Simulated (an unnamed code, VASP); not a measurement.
One calculation of Zr2SbH, two programs

```xyz
4
Lattice="3.2653 0.0000 0.0000 -1.6326 2.8278 0.0000 0.0000 0.0000 7.6717" Properties=species:S:1:pos:R:3 pbc="T T T"
Zr    0.0000    0.0000    6.2091
Zr    0.0000    0.0000    1.4626
Sb    1.6326    0.9426    3.8359
H     0.0000    1.8852    0.0000
```

Alike in both runs: functional PBE; k mesh 18 × 18 × 6; occupations gaussian, width 0.1 eV; no spin polarisation.

The unnamed code relaxed the structure, and its values are those at the end. VASP's run is a single point on that final structure, the one shown.

|  | VASP | unnamed code |
| --- | --- | --- |
| version | VASP 6.6.1 | unnamed code |
| potentials or method | VASP PAW PBE potentials, release 64 (Zr_sv, Sb, H) | scalar-relativistic, plane waves, PAW |
| plane-wave cutoff (eV) | 520 | 420 |
| valence electrons in the cell | 30 | 40 |

|  | VASP | unnamed code | unnamed code less VASP |
| --- | --- | --- | --- |
| gap on the k mesh at the Fermi level (eV) | none | none | - |
| pressure (GPa) | 0.0 | 0.0 | +0.01 |

A gap of «none» marks a metal or a gap that the smearing closes. VASP's potentials hold 30 valence electrons a cell and the unnamed code's 40, so a difference there can come from the potentials and not from the codes.

Spin-orbit coupling is off throughout.

How long it took:

- unnamed code: 111 s of wall time on 1 thread of an Arm Neoverse V2, started by `dft run input.yaml --threads 1 --pin off --max-ram 2048MiB --backend cpu --events-out ev --progress --plain --runs-dir out`.

Each time is that of a single run on a shared host, so it is rough. The unnamed code's time covers its whole relaxation, of 5 steps. The unnamed code was a development build.
